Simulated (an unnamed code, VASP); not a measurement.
This is a calculation of MgSe for VASP 6.6.1.

Contents of INCAR:

```
PREC     = Accurate       # precision mode
ENCUT    = 600            # plane-wave cutoff, eV
EDIFF    = 1E-6           # SCF threshold, eV
ISMEAR   = -1             # smearing method
SIGMA    = 0.05           # smearing width, eV
LREAL    = F              # projectors in reciprocal space
LASPH    = T              # aspherical terms in the spheres
NELM     = 120            # most SCF steps
ALGO     = Normal         # electronic algorithm
ISIF     = 2              # what is computed and relaxed
LWAVE    = F              # write WAVECAR
LCHARG   = F              # write CHGCAR
GGA      = PE             # functional
NBANDS   = 11             # bands
GGA_COMPAT= F
```

Contents of KPOINTS:

```
Automatic mesh
0
Gamma
  8 8 8
```

File POSCAR:

```
MgSe
1.0
    0.0000000000      2.7255000000      2.7255000000
    2.7255000000      0.0000000000      2.7255000000
    2.7255000000      2.7255000000      0.0000000000
Se Mg
1 1
Direct
    0.5000000000      0.5000000000      0.5000000000
    0.0000000000      0.0000000000      0.0000000000
```

Potentials or basis: VASP PAW PBE potentials, release 64 (Se, Mg).

The run is started by

```console
$ cat potpaw_PBE.64/Se/POTCAR potpaw_PBE.64/Mg/POTCAR > POTCAR
$ mpirun -np 1 vasp_std > vasp.out
```

Question: Translate it to the unnamed code. Potentials there: all-electron LAPW, scalar-relativistic.

Answer: As run (the cutoff follows the program's own potentials):

File input.yaml:

```yaml
crystal:
  lattice:
    - [0.0, 2.7255, 2.7255]
    - [2.7255, 0.0, 2.7255]
    - [2.7255, 2.7255, 0.0]
  atoms:
    - { symbol: Se, position: [0.5, 0.5, 0.5] }
    - { symbol: Mg, position: [0.0, 0.0, 0.0] }
kpoints:
  mp_grid: { grid: [8, 8, 8] }
scf:
  occupations: { method: fermi_dirac, width: 0.05 }
hamiltonian:
  xc: pbe
  pseudopotentials: { kind: all_electron, lapw: { basis_error: 0.0005 } }
output:
  forces: true
  stress: true
  eigenvalues: true
```

Potentials or basis: all-electron LAPW, scalar-relativistic.

Command:

```bash
$ dft run input.yaml --threads 1 --pin off --max-ram 2560MiB --backend cpu --events-out ev --progress --plain --runs-dir out
```

Both were run:

|  | VASP | unnamed code | unnamed code less VASP |
| --- | --- | --- | --- |
| gap on the k mesh at the Fermi level (eV) | 1.80 | 1.82 | +0.018 |
| least direct gap on the mesh (eV) | 2.60 | 2.60 | +0.007 |
| pressure (GPa) | 1.9 | 2.0 | +0.12 |

The unnamed code ran all-electron here, and VASP with PAW potentials.

Run times:

- unnamed code: 5.5 s of wall time on 1 thread of an Arm Neoverse V1, started by `dft run input.yaml --threads 1 --pin off --max-ram 2560MiB --backend cpu --events-out ev --progress --plain --runs-dir out`.

Each run was timed once on a shared host, so it is rough. A run may also have computed things that aren't shown. The unnamed code was a development build. These times show the scale of the cost.
